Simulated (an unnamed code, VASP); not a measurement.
## MoH6 in VASP and in the unnamed code

```
CELL_PARAMETERS angstrom
3.45115 0.00000 0.00000
0.00000 3.45115 0.00000
0.00000 0.00000 4.53830
ATOMIC_POSITIONS crystal
H 0.50000 0.00000 0.00000
H 0.50000 0.00000 0.50000
H 0.00000 0.50000 0.00000
H 0.00000 0.50000 0.50000
H 0.00000 0.00000 0.38820
H 0.00000 0.00000 0.61180
Mo 0.00000 0.00000 0.00000
```

Change from the starting cell: ordered vacancies on the cation sites of rhenium trioxide (P4/mmm, No. 123).

Alike in both runs: functional PBE; k mesh 6 × 6 × 4; occupations gaussian, width 0.1 eV; no spin polarisation.

The unnamed code relaxed the structure, and its values are those at the end. VASP's run is a single point on that final structure, the one shown.

```csv
,VASP,unnamed code
version,VASP 6.6.1,unnamed code
potentials or method,"VASP PAW PBE potentials, release 64 (H, Mo_sv)","scalar-relativistic, plane waves, PAW"
plane-wave cutoff (eV),520,420
valence electrons in the cell,20,20
```

The unnamed code gave:

| Property | Result |
| --- | --- |
| gap on the k mesh at the Fermi level (eV) | none |
| pressure (GPa) | 0.0 |

**Question.** Which values does VASP return?

**Answer.** gap on the k mesh at the Fermi level (eV): none; pressure (GPa): -0.1.

A gap of «none» marks a metal or a gap that the smearing closes.

Run times:

- unnamed code: 7 s of wall time on 1 thread of an Arm Neoverse V2, started by `dft run input.yaml --threads 1 --pin off --max-ram 2048MiB --backend cpu --events-out ev --progress --plain --runs-dir out`.

Each run was timed once on a shared host, so it is rough. The unnamed code's time covers its whole relaxation, of 5 steps. The unnamed code was a development build.
